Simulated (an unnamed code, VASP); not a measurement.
## One calculation of Fe, two programs

```
Fe
1.0
    -1.43325    1.43325    1.43325
     1.43325   -1.43325    1.43325
     1.43325    1.43325   -1.43325
Fe
1
Direct
  0.00000 0.00000 0.00000
```

Alike in both runs: task relaxation of cell and atoms; functional PBEsol; k mesh 25 × 25 × 25; occupations fermi-dirac, width 0.05 eV; collinear spin.

|  | VASP | unnamed code |
| --- | --- | --- |
| version | VASP 6.6.1 | unnamed code |
| potentials or method | VASP PAW PBE potentials, release 64 (Fe) | PAW with the unnamed code's default frozen-core files, scalar-relativistic |
| plane-wave cutoff (eV) | 600 | 420 |
| valence electrons in the cell | 8 | 16 |

The unnamed code gave:

* net moment per atom (μB): 2.10
* size of the moment on the site where the two differ most (μB): 2.12
* relaxed volume (Å³/atom): 10.83
* relaxed length of the cell vector where the two differ most in proportion (Å): 2.414

Estimate VASP's values.

net moment per atom (μB): 2.11; size of the moment on the site where the two differ most (μB): 2.09; relaxed volume (Å³/atom): 10.82; relaxed length of the cell vector where the two differ most in proportion (Å): 2.413.

VASP's potentials were made for PBE, not for PBEsol. Site moments also hang on the region over which each program counts them. VASP's potentials hold 8 valence electrons a cell and the unnamed code's 16, so a difference there can come from the potentials and not from the codes.

How long it took:

- unnamed code: 23 s of wall time on 4 threads of an Arm Neoverse V1, started by `dft run input.yaml --threads 4 --pin off --max-ram 10240MiB --backend cpu --events-out ev --progress --plain --runs-dir out`.

Each time is that of a single run on a host shared with other jobs, which can slow it. The unnamed code's time covers its whole relaxation, of 6 steps. The unnamed code was a development build.
